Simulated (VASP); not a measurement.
# RaSi2 (Fm-3m) in VASP: a series of runs

RaSi2 is run at these levels: PBEsol; tasks: single point.

All numbers are computed with VASP 6.6.1; they aren't measurements. Logs are shortened: lines on timing, memory, paths and dates and some standing lists are left out, and cuts for length are marked.

### Step 1. The cell of the first run

The structure is cubic, space group Fm-3m (No. 225). The conventional cell has a = 7.303 Å, b = 7.303 Å, c = 7.303 Å, α = 90.00°, β = 90.00°, γ = 90.00°. Within 4.2 Å of Ra (site symmetry m-3m) lie 8 Si at 3.16 Å. Within 4.2 Å of Si (site symmetry -43m) lie 4 Ra at 3.16 Å and 6 Si at 3.65 Å.

### Step 2. Single point, PBEsol (32.45 Å³/atom)

The input, INCAR:

```
SYSTEM = RaSi2
PREC     = Accurate       ! precision mode
ENCUT    = 500            ! plane-wave cutoff, eV
EDIFF    = 1E-6           ! SCF threshold, eV
ISMEAR   = 0              ! smearing method
SIGMA    = 0.05           ! smearing width, eV
LREAL    = .FALSE.        ! projectors in reciprocal space
LASPH    = .TRUE.         ! aspherical terms in the spheres
NELM     = 120            ! most SCF steps
ALGO     = Normal         ! electronic algorithm
ISIF     = 2              ! what is computed and relaxed
LWAVE    = .FALSE.        ! write WAVECAR
LCHARG   = .TRUE.         ! write CHGCAR
GGA      = PS             ! functional
LELF     = .TRUE.         ! ELF
LVHAR    = .TRUE.       
NBANDS   = 16             ! bands
GGA_COMPAT= .FALSE.
```

The input, KPOINTS:

```
Automatic mesh
0
G
  8 8 8
  0 0 0
```

The input, POSCAR:

```
RaSi2
1.0
    0.0000000000      3.6513207193      3.6513207193
    3.6513207193      0.0000000000      3.6513207193
    3.6513207193      3.6513207193      0.0000000000
Ra Si
1 2
Direct
    0.0000000000      0.0000000000      0.0000000000
    0.2500000000      0.2500000000      0.2500000000
    0.7500000000      0.7500000000      0.7500000000
```

Potentials or basis: VASP PAW PBE potentials, release 64 (Ra_sv, Si).

Launch:

```console
$ cat potpaw_PBE.64/Ra_sv/POTCAR potpaw_PBE.64/Si/POTCAR > POTCAR
$ mpirun -np 1 vasp_std > vasp.out
```

OUTCAR:

```text
SYSTEM = RaSi2
   PREC = Accurate
   ENCUT = 500
   EDIFF = 1E-6
   ISMEAR = 0
   LREAL = .FALSE.
   LASPH = .TRUE.
   NELM = 120
   ISIF = 2
   GGA = PS

 ion  position               nearest neighbor table
   1  0.000  0.000  0.000-   2 3.16   3 3.16   3 3.16   3 3.16   3 3.16   2 3.16   2 3.16   2 3.16

   2  0.250  0.250  0.250-   1 3.16   1 3.16   1 3.16   1 3.16
   3  0.750  0.750  0.750-   1 3.16   1 3.16   1 3.16   1 3.16

  LATTYP: Found a face centered cubic cell.
 ALAT       =     7.3026414386

  Lattice vectors:

 A1 = (   0.0000000000,   3.6513207193,   3.6513207193)
 A2 = (   3.6513207193,   0.0000000000,   3.6513207193)
 A3 = (   3.6513207193,   3.6513207193,   0.0000000000)

Analysis of symmetry for initial positions (statically):
=====================================================================
 Subroutine PRICEL returns:
 Original cell was already a primitive cell.

 Routine SETGRP: Setting up the symmetry group for a
 face centered cubic supercell.

 Subroutine GETGRP returns: Found 48 space group operations
 (whereof 48 operations were pure point group operations)
 out of a pool of 48 trial point group operations.

The static configuration has the point symmetry O_h .

Analysis of symmetry for dynamics (positions and initial velocities):
=====================================================================
 Subroutine PRICEL returns:
 Original cell was already a primitive cell.

 Routine SETGRP: Setting up the symmetry group for a
 face centered cubic supercell.

 Subroutine GETGRP returns: Found 48 space group operations
 (whereof 48 operations were pure point group operations)
 out of a pool of 48 trial point group operations.

The dynamic configuration has the point symmetry O_h .

 Subroutine INISYM returns: Found 48 space group operations
 (whereof 48 operations are pure point group operations),
 and found     1 'primitive' translations

----------------------------------------------------------------------------------------

                                     Primitive cell

  volume of cell :      97.3599

  direct lattice vectors                    reciprocal lattice vectors
     0.000000000  3.651320719  3.651320719    -0.136936752  0.136936752  0.136936752
     3.651320719  0.000000000  3.651320719     0.136936752 -0.136936752  0.136936752
     3.651320719  3.651320719  0.000000000     0.136936752  0.136936752 -0.136936752

  length of vectors
     5.163747282  5.163747282  5.163747282     0.237181412  0.237181412  0.237181412

  position of ions in fractional coordinates (direct lattice)
     0.000000000  0.000000000  0.000000000
     0.250000000  0.250000000  0.250000000
     0.750000000  0.750000000  0.750000000

  ion indices of the primitive-cell ions
   primitive index   ion index
                 1           1
                 2           2
                 3           3

----------------------------------------------------------------------------------------

 KPOINTS: Automatic mesh

Automatic generation of k-mesh.
 Grid dimensions read from file:
 generate k-points for:    8    8    8

 Generating k-lattice:

  Cartesian coordinates                     Fractional coordinates (reciprocal lattice)
    -0.017117094  0.017117094  0.017117094     0.125000000  0.000000000  0.000000000
     0.017117094 -0.017117094  0.017117094     0.000000000  0.125000000  0.000000000
     0.017117094  0.017117094 -0.017117094     0.000000000  0.000000000  0.125000000

  Length of vectors
     0.029647676  0.029647676  0.029647676

  Shift w.r.t. Gamma in fractional coordinates (k-lattice)
     0.000000000  0.000000000  0.000000000

 Subroutine IBZKPT returns following result:
 ===========================================

 Found     29 irreducible k-points:

 Following reciprocal coordinates:
            Coordinates               Weight
  0.000000  0.000000  0.000000      1.000000
  0.125000  0.000000  0.000000      8.000000
  0.250000  0.000000  0.000000      8.000000
  0.375000  0.000000  0.000000      8.000000
  0.500000  0.000000  0.000000      4.000000
  0.125000  0.125000  0.000000      6.000000
[... 16 lines left out ...]
  0.500000  0.250000  0.125000     48.000000
 -0.375000  0.250000  0.125000     24.000000
 [... further k-points ...]
   k-points           NKPTS =     29   k-points in BZ     NKDIM =     29   number of bands    NBANDS=     16
   number of dos      NEDOS =    301   number of ions     NIONS =      3
   total plane-waves  NPLWV =  64000
   dimension x,y,z NGX =    40 NGY =   40 NGZ =   40
   dimension x,y,z NGXF=    80 NGYF=   80 NGZF=   80
   ions per type =               1   2
   NGX,Y,Z   is equivalent  to a cutoff of  12.88, 12.88, 12.88 a.u.
   NGXF,Y,Z  is equivalent  to a cutoff of  25.76, 25.76, 25.76 a.u.
 SYSTEM =  RaSi2
   PREC   = accura    normal or accurate (medium, high low for compatibility)
   ISTART =      0    job   : 0-new  1-cont  2-samecut
   ICHARG =      2    charge: 1-file 2-atom 10-const
   ISPIN  =      1    spin polarized calculation?
   LNONCOLLINEAR =      F non collinear calculations
   LSORBIT =      F    spin-orbit coupling
   LASPH  =      T    aspherical Exc in radial PAW
   ENCUT  =  500.0 eV  36.75 Ry    6.06 a.u.   9.41  9.41  9.41*2*pi/ulx,y,z
   NELM   =    120;   NELMIN=  2; NELMDL= -5     # of ELM steps
   EDIFF  = 0.1E-05   stopping-criterion for ELM
   LREAL  =      F    real-space projection
   EDIFFG = 0.1E-04   stopping-criterion for IOM
   NSW    =      0    number of steps for IOM
   IBRION =     -1    ionic relax: 0-MD 1-quasi-New 2-CG
   NFREE  =      0    steps in history (QN), initial steepest desc. (CG)
   ISIF   =      2    stress and relaxation
   ISYM   =      2    0-nonsym 1-usesym 2-fastsym
   POTIM  = 0.5000    time-step for ionic-motion
   TEBEG  =    0.0;   TEEND  =   0.0 temperature during run
   PSTRESS=    0.0 pullay stress
   NELECT =      18.0000    total number of electrons
   NUPDOWN=      -1.0000    fix difference up-down
   EMIN   =  10.00;   EMAX   =-10.00  energy-range for DOS
   EFERMI =   0.00;   METHOD = LEGACY
   ISMEAR =     0;   SIGMA  =   0.05  broadening in eV -4-tet -1-fermi 0-gaus
   EFERMI_NEDOS =   21; number of points for ismear=-14 and -15
   IALGO  =     38    algorithm
   IMIX   =      4    mixing-type and parameters
     AMIX     =   0.40;   BMIX     =  1.00
     AMIX_MAG =   1.60;   BMIX_MAG =  1.00
  volume/ion in A,a.u.               =      32.45       219.01
  Fermi-wavevector in a.u.,A,eV,Ry     =   0.932622  1.762400 11.834129  0.869784
  Thomas-Fermi vector in A             =   2.059239
   LORBIT       =      0    0 simple, 1 ext, 2 COOP (PROOUT), +10 PAW based schemes
   GGA     = PS    functional components
   LHFCALC =     F    Hartree Fock is set to
   AEXX    =    0.0000 exact exchange contribution
   IVDW    =     0    specifies the selected vdW correction
   LEPSILON=     F    determine dielectric tensor
   LRPA    =     F    only Hartree local field effects (RPA)
 non-spin polarized calculation
 Gauss-broadening in eV      SIGMA  =   0.05
  energy-cutoff  :      500.00
  volume of cell :       97.36
 maximum number of plane-waves:      2501
 NGX is ok and might be reduce to    40
   NGX = 19   NGY = 19   NGZ = 19

 number of electron      18.0000001 magnetization

 Free energy of the ion-electron system (eV)
  ---------------------------------------------------
  ext. energy  EPLUGINS =         0.00000000
  ---------------------------------------------------
  free energy    TOTEN  =       -10.30910367 eV

  energy without entropy =      -10.30654041  energy(sigma->0) =      -10.30782204

 E-fermi :   3.3892     XC(G=0):  -8.9294

 val. band max:        3.3410312178   @ k =   0.2500   0.1250   0.0000
 cond. band min:       3.4017725450   @ k =  -0.2500   0.1250   0.0000
 fundamental gap:      0.0607413272
 Fermi energy:         3.3891723541

 k-point     1 :       0.0000    0.0000    0.0000
  band No.  band energies     occupation
      1     -25.3813      2.00000
      2      -7.3830      2.00000
      3      -7.3830      2.00000
      4      -7.3830      2.00000
      5      -4.5943      2.00000
      6      -1.6942      2.00000
[... 8 lines left out ...]
     15       9.0674      0.00000
     16      10.3370      0.00000

 k-point     2 :       0.1250    0.0000    0.0000
  band No.  band energies     occupation
      1     -25.3798      2.00000
      2      -7.5229      2.00000
      3      -7.3944      2.00000
      4      -7.3944      2.00000
      5      -4.3428      2.00000
      6      -1.9069      2.00000
[... 8 lines left out ...]
     15       9.2175      0.00000
     16       9.6976      0.00000

 k-point     3 :       0.2500    0.0000    0.0000
  band No.  band energies     occupation
      1     -25.3763      2.00000
      2      -7.7966      2.00000
      3      -7.4215      2.00000
      4      -7.4215      2.00000
      5      -3.8378      2.00000
      6      -2.1906      2.00000
[... 8 lines left out ...]
     15       8.0418      0.00000
     16       9.6843      0.00000

 k-point     4 :       0.3750    0.0000    0.0000
  band No.  band energies     occupation
      1     -25.3727      2.00000
      2      -8.0159      2.00000
      3      -7.4482      2.00000
      4      -7.4482      2.00000
      5      -3.5675      2.00000
      6      -2.0878      2.00000
[... 8 lines left out ...]
     15       7.9085      0.00000
     16      10.3059      0.00000
[... 324 lines left out ...]
 k-point    22 :       0.3750    0.2500    0.1250
  band No.  band energies     occupation
      1     -25.3736      2.00000
      2      -7.8768      2.00000
      3      -7.5444      2.00000
      4      -7.4574      2.00000
      5      -3.3284      2.00000
      6      -2.4644      2.00000
[... 8 lines left out ...]
     15       8.4138      0.00000
     16       9.2143      0.00000

 k-point    23 :       0.5000    0.2500    0.1250
  band No.  band energies     occupation
      1     -25.3708      2.00000
      2      -7.9738      2.00000
      3      -7.6461      2.00000
      4      -7.4878      2.00000
      5      -3.0174      2.00000
      6      -2.3852      2.00000
[... 8 lines left out ...]
     15       8.6946      0.00000
     16       9.7703      0.00000

 k-point    24 :      -0.3750    0.2500    0.1250
  band No.  band energies     occupation
      1     -25.3696      2.00000
      2      -8.0067      2.00000
      3      -7.6895      2.00000
      4      -7.5025      2.00000
      5      -3.0106      2.00000
      6      -2.1789      2.00000
[... 8 lines left out ...]
     15       9.3912      0.00000
     16       9.6889      0.00000

 [... further k-points ...]

------------------------ aborting loop because EDIFF is reached ----------------------------------------

  FORCE on cell =-STRESS in cart. coord.  units (eV):
  Direction    XX          YY          ZZ          XY          YZ          ZX
  --------------------------------------------------------------------------------------
  -------------------------------------------------------------------------------------
  Total        0.3881763      0.3881763      0.3881763      0.0000000      0.0000000      0.0000000
  in kB        6.3879224      6.3879224      6.3879224      0.0000000      0.0000000      0.0000000
  external PRESSURE =       6.3879224 kB  Pullay stress =       0.0000000 kB

 VOLUME and BASIS-vectors are now :
 -----------------------------------------------------------------------------
  energy-cutoff  :      500.00
  volume of cell :       97.36
      direct lattice vectors                 reciprocal lattice vectors
     0.000000000  3.651320719  3.651320719    -0.136936752  0.136936752  0.136936752
     3.651320719  0.000000000  3.651320719     0.136936752 -0.136936752  0.136936752
     3.651320719  3.651320719  0.000000000     0.136936752  0.136936752 -0.136936752

 POSITION                                       TOTAL-FORCE (eV/Angst)
 -----------------------------------------------------------------------------------
      0.00000      0.00000      0.00000         0.000000      0.000000      0.000000
      1.82566      1.82566      1.82566         0.000000      0.000000      0.000000
      5.47698      5.47698      5.47698        -0.000000     -0.000000     -0.000000
 -----------------------------------------------------------------------------------
    total drift:                               -0.000000      0.000000      0.000000

  FREE ENERGIE OF THE ION-ELECTRON SYSTEM (eV)
  ---------------------------------------------------
  free  energy   TOTEN  =       -10.3091036689 eV

  energy  without entropy=      -10.3065404120  energy(sigma->0) =      -10.30782204
```

Run time: 83 s. Hardware: 1 thread of Intel Xeon 8259CL, shared host; peak memory 0.27 GiB.

What came out:

* Free energy: -10.3091 eV
* Pressure: 0.6 GPa
* Band gap on the k mesh: zero (bands 9 and 10 overlap by 0.42 eV)

Caveat: the PAW data sets were made with another functional, which shifts forces and pressure a little; spin-orbit coupling is left out, which moves the levels of the heavy elements.

[end of part 1 of 2]

The gap in the log of VASP goes by the Fermi energy; the results here count the filled bands.